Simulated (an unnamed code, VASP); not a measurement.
**Ge2Pt3 in VASP and in the unnamed code**

Contents of INCAR:

```
  PREC = Accurate
  ENCUT = 500
  EDIFF = 1E-7
  ISMEAR = 0
  SIGMA = 0.1
  LREAL = False
  LASPH = True
  NELM = 120
  ALGO = Normal
  ISIF = 3
  LWAVE = False
  LCHARG = False
  GGA = PE
  IBRION = 2
  NSW = 80
  EDIFFG = -0.001
  GGA_COMPAT = False
  NELMIN = 4
```

KPOINTS

```
Automatic mesh
0
Gamma
  8 8 6
```

POSCAR

```
Ge2Pt3
1.0
    3.6266550317      0.0000000000      0.0000000000
    0.0000000000      3.6266550317      0.0000000000
    0.0000000000      0.0000000000      6.4682172335
Ge Pt
2 3
Direct
    0.5000000000      0.0000000000      0.2539553855
    0.0000000000      0.5000000000      0.7460446145
    0.0000000000      0.0000000000      0.0000000000
    0.5000000000      0.0000000000      0.6371344817
    0.0000000000      0.5000000000      0.3628655183
```

Input for the unnamed code:

```yaml
crystal:
  lattice:
    - [3.6266550317, 0.0, 0.0]
    - [0.0, 3.6266550317, 0.0]
    - [0.0, 0.0, 6.4682172335]
  atoms:
    - { symbol: Ge, position: [0.5, 0.0, 0.2539553855] }
    - { symbol: Ge, position: [0.0, 0.5, 0.7460446145] }
    - { symbol: Pt, position: [0.0, 0.0, 0.0] }
    - { symbol: Pt, position: [0.5, 0.0, 0.6371344817] }
    - { symbol: Pt, position: [0.0, 0.5, 0.3628655183] }
basis:
  ecutwfc: 420
kpoints:
  mp_grid: { grid: [8, 8, 6] }
hamiltonian:
  xc: pbe
scf:
  occupations: { method: gaussian, width: 0.1 }
output:
  forces: true
  stress: true
  eigenvalues: true
relax:
  adjacent_minimum: "off"
  f_tol: 0.001
  max_steps: 60
  cell: { stress_tol: 0.01 }
```

Alike in both runs: task relaxation of cell and atoms; functional PBE; k mesh 8 × 8 × 6; occupations gaussian, width 0.1 eV; no spin polarisation.

|  | VASP | unnamed code |
| --- | --- | --- |
| version | VASP 6.6.1 | unnamed code |
| potentials or method | VASP PAW PBE potentials, release 64 (Ge_d, Pt) | scalar-relativistic, plane waves, PAW |
| plane-wave cutoff (eV) | 500 | 420 |
| valence electrons in the cell | 58 | 82 |

|  | VASP | unnamed code | unnamed code less VASP |
| --- | --- | --- | --- |
| gap on the k mesh at the Fermi level, each at its own relaxed structure (eV) | none | none | - |
| relaxed volume (Å³/atom) | 17.01 | 17.01 | -0.001 |
| relaxed length of the cell vector where the two differ most in proportion (Å) | 6.470 | 6.469 | -0.0008 |

A gap of «none» marks a metal or a gap that the smearing closes. VASP's potentials hold 58 valence electrons a cell and the unnamed code's 82, so a difference there can come from the potentials and not from the codes.

Neither program's run includes spin-orbit coupling.

Run times:

- unnamed code: 80 s of wall time on 3 threads of an Intel Xeon at 2.5 GHz (Skylake/Cascade Lake), started by `dft run input.yaml --threads 3 --pin off --max-ram 7680MiB --backend cpu --events-out ev --progress --plain --runs-dir out`.

Each run was timed once on a host shared with other jobs, which can slow it. The unnamed code's time covers its whole relaxation, of 6 steps. The unnamed code was a development build. These times show the scale of the cost.
